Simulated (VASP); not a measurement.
# GaP (R3m) in VASP: settings compared

GaP is run at these levels: PBE, r2SCAN; tasks: single point.

Program: VASP 6.6.1. These are calculated values, not measurements. Logs are shortened: lines on timing, memory, paths and dates and some standing lists are left out, and cuts for length are marked.

## (1) The cell of the first run

The structure is trigonal, space group R3m (No. 160). Conventional cell: a = 3.893 Å, b = 3.893 Å, c = 9.403 Å, α = 90.00°, β = 90.00°, γ = 120.00°. Ga (site symmetry 3m) has 4 P at 2.36 to 2.38 Å within 3.1 Å. Within 3.1 Å of P (site symmetry 3m) lie 4 Ga at 2.36 to 2.38 Å.

## (2) Single point, PBE (epitaxial 111 strain +1.0%)

Contents of INCAR:

```
SYSTEM = GaP
  PREC = Accurate
  ENCUT = 520
  EDIFF = 1E-6
  ISMEAR = -1
  SIGMA = 0.02
  LREAL = .FALSE.
  LASPH = .TRUE.
  NELM = 100
  ALGO = Normal
  ISIF = 2
  LWAVE = .FALSE.
  LCHARG = .FALSE.
  GGA = PE
  NBANDS = 16
```

Contents of KPOINTS:

```
Automatic mesh
0
G
  8 8 8
  0 0 0
```

Contents of POSCAR:

```
GaP
1.0
   -0.0255635228      2.7270897574      2.7270897574
    2.7270897574     -0.0255635228      2.7270897574
    2.7270897574      2.7270897574     -0.0255635228
Ga P
1 1
Direct
   -0.0006006557     -0.0006006557     -0.0006006557
    0.2506006557      0.2506006557      0.2506006557
```

Potentials or basis: VASP PAW PBE potentials, release 64 (Ga_d, P).

Launch:

```bash
> cat potpaw_PBE.64/Ga_d/POTCAR potpaw_PBE.64/P/POTCAR > POTCAR
> mpirun -np 1 vasp_std > vasp.out
```

OUTCAR:

```text
SYSTEM = GaP
   PREC = Accurate
   ENCUT = 520
   EDIFF = 1E-6
   ISMEAR = -1
   LREAL = .FALSE.
   LASPH = .TRUE.
   NELM = 100
   ISIF = 2
   GGA = PE

 ion  position               nearest neighbor table
   1  0.999  0.999  0.999-   2 2.36   2 2.38   2 2.38   2 2.38
   2  0.251  0.251  0.251-   1 2.36   1 2.38   1 2.38   1 2.38

  LATTYP: Found a trigonal (rhomboedric) cell.
 ALAT       =     3.8567720419
 COS(alpha) =     0.4906045246

  Lattice vectors:

 A1 = (  -0.0255635228,   2.7270897574,   2.7270897574)
 A2 = (   2.7270897574,  -0.0255635228,   2.7270897574)
 A3 = (   2.7270897574,   2.7270897574,  -0.0255635228)

Analysis of symmetry for initial positions (statically):
=====================================================================
 Subroutine PRICEL returns:
 Original cell was already a primitive cell.

 Routine SETGRP: Setting up the symmetry group for a
 trigonal (rhombohedral) supercell.

 Subroutine GETGRP returns: Found  6 space group operations
 (whereof  6 operations were pure point group operations)
 out of a pool of 12 trial point group operations.

The static configuration has the point symmetry C_3v.

Analysis of symmetry for dynamics (positions and initial velocities):
=====================================================================
 Subroutine PRICEL returns:
 Original cell was already a primitive cell.

 Routine SETGRP: Setting up the symmetry group for a
 trigonal (rhombohedral) supercell.

 Subroutine GETGRP returns: Found  6 space group operations
 (whereof  6 operations were pure point group operations)
 out of a pool of 12 trial point group operations.

The dynamic configuration has the point symmetry C_3v.

 Subroutine INISYM returns: Found  6 space group operations
 (whereof  6 operations are pure point group operations),
 and found     1 'primitive' translations

----------------------------------------------------------------------------------------

                                     Primitive cell

  volume of cell :      41.1332

  direct lattice vectors                    reciprocal lattice vectors
    -0.025563523  2.727089757  2.727089757    -0.180787565  0.182498290  0.182498290
     2.727089757 -0.025563523  2.727089757     0.182498290 -0.180787565  0.182498290
     2.727089757  2.727089757 -0.025563523     0.182498290  0.182498290 -0.180787565

  length of vectors
     3.856772042  3.856772042  3.856772042     0.315111719  0.315111719  0.315111719

  position of ions in fractional coordinates (direct lattice)
     0.999399344  0.999399344  0.999399344
     0.250600656  0.250600656  0.250600656

  ion indices of the primitive-cell ions
   primitive index   ion index
                 1           1
                 2           2

----------------------------------------------------------------------------------------

 KPOINTS: Automatic mesh

Automatic generation of k-mesh.
 Grid dimensions read from file:
 generate k-points for:    8    8    8

 Generating k-lattice:

  Cartesian coordinates                     Fractional coordinates (reciprocal lattice)
    -0.022598446  0.022812286  0.022812286     0.125000000  0.000000000 -0.000000000
     0.022812286 -0.022598446  0.022812286     0.000000000  0.125000000 -0.000000000
     0.022812286  0.022812286 -0.022598446     0.000000000  0.000000000  0.125000000

  Length of vectors
     0.039388965  0.039388965  0.039388965

  Shift w.r.t. Gamma in fractional coordinates (k-lattice)
     0.000000000  0.000000000  0.000000000

 Subroutine IBZKPT returns following result:
 ===========================================

 Found     65 irreducible k-points:

 Following reciprocal coordinates:
            Coordinates               Weight
  0.000000  0.000000  0.000000      1.000000
  0.125000  0.000000  0.000000      6.000000
  0.250000  0.000000  0.000000      6.000000
  0.375000  0.000000  0.000000      6.000000
  0.500000  0.000000  0.000000      3.000000
  0.125000  0.125000  0.000000      6.000000
[... 16 lines left out ...]
  0.250000  0.125000  0.125000      6.000000
  0.375000  0.125000  0.125000      6.000000
 [... further k-points ...]
   k-points           NKPTS =     65   k-points in BZ     NKDIM =     65   number of bands    NBANDS=     16
   number of dos      NEDOS =    301   number of ions     NIONS =      2
   total plane-waves  NPLWV =  27000
   dimension x,y,z NGX =    30 NGY =   30 NGZ =   30
   dimension x,y,z NGXF=    60 NGYF=   60 NGZF=   60
   ions per type =               1   1
   NGX,Y,Z   is equivalent  to a cutoff of  12.93, 12.93, 12.93 a.u.
   NGXF,Y,Z  is equivalent  to a cutoff of  25.86, 25.86, 25.86 a.u.
 SYSTEM =  GaP
   PREC   = accura    normal or accurate (medium, high low for compatibility)
   ISTART =      0    job   : 0-new  1-cont  2-samecut
   ICHARG =      2    charge: 1-file 2-atom 10-const
   ISPIN  =      1    spin polarized calculation?
   LNONCOLLINEAR =      F non collinear calculations
   LSORBIT =      F    spin-orbit coupling
   LASPH  =      T    aspherical Exc in radial PAW
   ENCUT  =  520.0 eV  38.22 Ry    6.18 a.u.   7.17  7.17  7.17*2*pi/ulx,y,z
   NELM   =    100;   NELMIN=  2; NELMDL= -5     # of ELM steps
   EDIFF  = 0.1E-05   stopping-criterion for ELM
   LREAL  =      F    real-space projection
   EDIFFG = 0.1E-04   stopping-criterion for IOM
   NSW    =      0    number of steps for IOM
   IBRION =     -1    ionic relax: 0-MD 1-quasi-New 2-CG
   NFREE  =      0    steps in history (QN), initial steepest desc. (CG)
   ISIF   =      2    stress and relaxation
   ISYM   =      2    0-nonsym 1-usesym 2-fastsym
   POTIM  = 0.5000    time-step for ionic-motion
   TEBEG  =    0.0;   TEEND  =   0.0 temperature during run
   PSTRESS=    0.0 pullay stress
   NELECT =      18.0000    total number of electrons
   NUPDOWN=      -1.0000    fix difference up-down
   EMIN   =  10.00;   EMAX   =-10.00  energy-range for DOS
   EFERMI =   0.00;   METHOD = LEGACY
   ISMEAR =    -1;   SIGMA  =   0.02  broadening in eV -4-tet -1-fermi 0-gaus
   EFERMI_NEDOS =   21; number of points for ismear=-14 and -15
   IALGO  =     38    algorithm
   IMIX   =      4    mixing-type and parameters
     AMIX     =   0.40;   BMIX     =  1.00
     AMIX_MAG =   1.60;   BMIX_MAG =  1.00
  volume/ion in A,a.u.               =      20.57       138.79
  Fermi-wavevector in a.u.,A,eV,Ry     =   1.242896  2.348734 21.018166  1.544792
  Thomas-Fermi vector in A             =   2.377231
   LORBIT       =      0    0 simple, 1 ext, 2 COOP (PROOUT), +10 PAW based schemes
   GGA     = PE    functional components
   LHFCALC =     F    Hartree Fock is set to
   AEXX    =    0.0000 exact exchange contribution
   IVDW    =     0    specifies the selected vdW correction
   LEPSILON=     F    determine dielectric tensor
   LRPA    =     F    only Hartree local field effects (RPA)
 non-spin polarized calculation
  energy-cutoff  :      520.00
  volume of cell :       41.13
 maximum number of plane-waves:      1128
 NGX is ok and might be reduce to    30
   NGX = 15   NGY = 15   NGZ = 15

 number of electron      17.9999997 magnetization

 Free energy of the ion-electron system (eV)
  ---------------------------------------------------
  ext. energy  EPLUGINS =         0.00000000
  ---------------------------------------------------
  free energy    TOTEN  =        -9.12126819 eV

  energy without entropy =       -9.12126819  energy(sigma->0) =       -9.12126819

 E-fermi :   4.9882     XC(G=0):  -9.7606

 val. band max:        4.5550581890   @ k =   0.0000   0.0000   0.0000
 cond. band min:       5.9773346831   @ k =   0.5000   0.5000   0.5000
 fundamental gap:      1.4222764941
 Fermi energy:         4.9882142120

 k-point     1 :       0.0000    0.0000    0.0000
  band No.  band energies     occupation
      1     -10.0352      2.00000
      2     -10.0342      2.00000
      3     -10.0342      2.00000
      4      -9.9397      2.00000
      5      -9.9397      2.00000
      6      -7.8820      2.00000
[... 8 lines left out ...]
     15      14.2571      0.00000
     16      14.2571      0.00000

 k-point     2 :       0.1250    0.0000    0.0000
  band No.  band energies     occupation
      1     -10.0468      2.00000
      2     -10.0306      2.00000
      3     -10.0299      2.00000
      4      -9.9398      2.00000
      5      -9.9396      2.00000
      6      -7.6855      2.00000
[... 8 lines left out ...]
     15      13.6766      0.00000
     16      14.1102      0.00000

 k-point     3 :       0.2500    0.0000    0.0000
  band No.  band energies     occupation
      1     -10.0745      2.00000
      2     -10.0212      2.00000
      3     -10.0205      2.00000
      4      -9.9389      2.00000
      5      -9.9380      2.00000
      6      -7.1290      2.00000
[... 8 lines left out ...]
     15      13.5429      0.00000
     16      14.3967      0.00000

 k-point     4 :       0.3750    0.0000    0.0000
  band No.  band energies     occupation
      1     -10.0996      2.00000
      2     -10.0139      2.00000
      3     -10.0133      2.00000
      4      -9.9359      2.00000
      5      -9.9342      2.00000
      6      -6.3566      2.00000
[... 8 lines left out ...]
     15      14.5271      0.00000
     16      14.7581      0.00000
[... 324 lines left out ...]
 k-point    22 :       0.1250    0.1250    0.1250
  band No.  band energies     occupation
      1     -10.0485      2.00000
      2     -10.0295      2.00000
      3     -10.0295      2.00000
      4      -9.9397      2.00000
      5      -9.9397      2.00000
      6      -7.6791      2.00000
[... 8 lines left out ...]
     15      13.6115      0.00000
     16      14.1582      0.00000

 k-point    23 :       0.2500    0.1250    0.1250
  band No.  band energies     occupation
      1     -10.0664      2.00000
      2     -10.0245      2.00000
      3     -10.0206      2.00000
      4      -9.9426      2.00000
      5      -9.9368      2.00000
      6      -7.3578      2.00000
[... 8 lines left out ...]
     15      13.9441      0.00000
     16      15.2767      0.00000

 k-point    24 :       0.3750    0.1250    0.1250
  band No.  band energies     occupation
      1     -10.0903      2.00000
      2     -10.0144      2.00000
      3     -10.0130      2.00000
      4      -9.9424      2.00000
      5      -9.9346      2.00000
      6      -6.7126      2.00000
[... 8 lines left out ...]
     15      15.1173      0.00000
     16      15.7724      0.00000

 [... further k-points ...]
[... 5 lines left out ...]
  --------------------------------------------------------------------------------------
  -------------------------------------------------------------------------------------
  Total        0.2785548      0.2785548      0.2785548      0.1603527      0.1603527      0.1603527
  in kB       10.8499822     10.8499822     10.8499822      6.2458937      6.2458937      6.2458937
  external PRESSURE =      10.8499822 kB  Pullay stress =       0.0000000 kB

 VOLUME and BASIS-vectors are now :
 -----------------------------------------------------------------------------
  energy-cutoff  :      520.00
  volume of cell :       41.13
      direct lattice vectors                 reciprocal lattice vectors
    -0.025563523  2.727089757  2.727089757    -0.180787565  0.182498290  0.182498290
     2.727089757 -0.025563523  2.727089757     0.182498290 -0.180787565  0.182498290
     2.727089757  2.727089757 -0.025563523     0.182498290  0.182498290 -0.180787565

 POSITION                                       TOTAL-FORCE (eV/Angst)
 -----------------------------------------------------------------------------------
      5.42536      5.42536      5.42536        -0.005102     -0.005102     -0.005102
      1.36041      1.36041      1.36041         0.005102      0.005102      0.005102
 -----------------------------------------------------------------------------------
    total drift:                               -0.000201     -0.000201     -0.000201

  FREE ENERGIE OF THE ION-ELECTRON SYSTEM (eV)
  ---------------------------------------------------
  free  energy   TOTEN  =        -9.1212681879 eV

  energy  without entropy=       -9.1212681879  energy(sigma->0) =       -9.12126819
```

Run time: 78 s. Hardware: 1 thread of Intel Xeon 8259CL, shared host; peak memory 0.16 GiB.

What came out:

```yaml
Free_energy: -9.1213 eV
Pressure: 1.1 GPa
Largest_force: 0.009 eV/Å
Band_gap_on_the_k_mesh: 1.42 eV (least direct gap 1.62 eV)
```

Forces on the atoms (eV/Å):
```
Ga  -0.005 -0.005 -0.005
P    0.005  0.005  0.005
```

Caveat: the cell differs from its parent crystal (epitaxial 111 strain +1.0%).

## (3) Single point, PBE (epitaxial 111 strain +4.0%)

Contents of INCAR:

```
SYSTEM = GaP
ALGO = Normal ; EDIFF = 1E-6
ENCUT = 520 ; GGA = PE
ISIF = 2 ; ISMEAR = -1
LASPH = .TRUE. ; LCHARG = .FALSE.
LREAL = .FALSE. ; LWAVE = .FALSE.
NBANDS = 16 ; NELM = 100
PREC = Accurate ; SIGMA = 0.02
```

Contents of KPOINTS:

```
k-points
0
G
  8 8 8
  0 0 0
```

Contents of POSCAR:

```
GaP
1.0
   -0.1005221630      2.7338930959      2.7338930959
    2.7338930959     -0.1005221630      2.7338930959
    2.7338930959      2.7338930959     -0.1005221630
Ga P
1 1
Direct
   -0.0021576819     -0.0021576819     -0.0021576819
    0.2521576819      0.2521576819      0.2521576819
```

Potentials or basis: VASP PAW PBE potentials, release 64 (Ga_d, P).

Launch:

```bash
> cat potpaw_PBE.64/Ga_d/POTCAR potpaw_PBE.64/P/POTCAR > POTCAR
> mpirun -np 1 vasp_std > vasp.out
```

Run time: 79 s. Hardware: 1 thread of Intel Xeon 8259CL, shared host; peak memory 0.16 GiB.

The run converged. Its results:

```yaml
Free_energy: -9.0830 eV
Pressure: -2.3 GPa
Largest_force: 0.032 eV/Å
Band_gap_on_the_k_mesh: 0.80 eV (least direct gap 1.04 eV)
```

Forces in eV/Å, atoms in the order of the input:
```
Ga  -0.019 -0.019 -0.019
P    0.019  0.019  0.019
```

Stress tensor (GPa, compression positive):
```
-2.26  2.21  2.21
 2.21 -2.26  2.21
 2.21  2.21 -2.26
```

Levels at points of the mesh, in eV from the valence-band top:
```tsv
k point	band 7	band 8	band 9	band 10	band 11	band 12
(0.00, 0.00, 0.00)	-0.28	-0.28	0.00	1.04	3.52	3.52
(0.50, 0.00, 0.00)	-6.49	-1.20	-1.05	1.45	4.50	4.79
(0.50, 0.50, 0.00)	-6.64	-2.84	-2.44	1.36	1.92	9.55
(0.50, 0.50, 0.50)	-6.40	-1.45	-1.45	0.80	4.30	4.30
```

Caveat: the cell differs from its parent crystal (epitaxial 111 strain +4.0%). A k mesh can miss the band edges.

[end of part 1 of 2]
